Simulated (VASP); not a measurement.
Wanted: the native input for a VASP 6.6.1 run.

```
Task                   : single point
Functional             : PBEsol
Dispersion             : D3(BJ)
Potentials or basis    : VASP PAW PBE potentials, release 64 (Ti_sv, H)
Cutoff                 : 520 eV
k mesh                 : 2 × 2 × 2
Occupations            : fermi-dirac, width 0.1 eV
Spin                   : no spin polarisation
Dipole correction      : no
Further INCAR settings : ALGO = Normal; EDIFF = 1e-06; NBANDS = 34
```

The structure of Ti2H lies in POSCAR:

```
Ti2H
1.0
    4.2292000000      0.0000000000      0.0000000000
    0.0000000000      4.2292000000      0.0000000000
    0.0000000000      0.0000000000      4.2292000000
Ti H
4 2
Direct
    0.2493514140      0.7511727986      0.2505161733
    0.7487207983      0.2521015795      0.2483760522
    0.2496824459      0.2489981557      0.7502775939
    0.7483649390      0.7502019294      0.7495152748
   -0.0059008796      0.0044734229     -0.0049647688
    0.4933457864      0.4963941171      0.4992918282
```

One way to write it, as run:

INCAR

```
SYSTEM = Ti2H
ALGO = Normal ; EDIFF = 1E-6
ENCUT = 520 ; GGA = PS
ISIF = 2 ; ISMEAR = -1
IVDW = 12 ; LASPH = .TRUE.
LCHARG = .FALSE. ; LREAL = .FALSE.
LWAVE = .FALSE. ; NBANDS = 34
NELM = 80 ; PREC = Accurate
SIGMA = 0.1
```

KPOINTS

```
k-points
0
G
  2 2 2
  0 0 0
```

Potentials or basis: VASP PAW PBE potentials, release 64 (Ti_sv, H).

The run is started by

```console
$ cat potpaw_PBE.64/Ti_sv/POTCAR potpaw_PBE.64/H/POTCAR > POTCAR
$ mpirun -np 1 vasp_std > vasp.out
```

Results of the run:

- Pressure: -7.3 GPa
- Largest force: 0.218 eV/Å
- Band gap on the k mesh: zero (band 25 reaches 8.27 eV, above the bottom of band 26 at 7.30 eV)
- Dispersion energy per atom: -0.410 eV

Caveat: the k points lie up to 0.74 Å⁻¹ apart; three body term missing; the PAW data sets were made with another functional, which shifts forces and pressure a little; pairwise dispersion overbinds metals, which lowers pressure and volume.

Wall time 18 s on 1 thread of AMD EPYC 9R14 (Zen 4), on a shared host, peak memory 0.15 GiB.
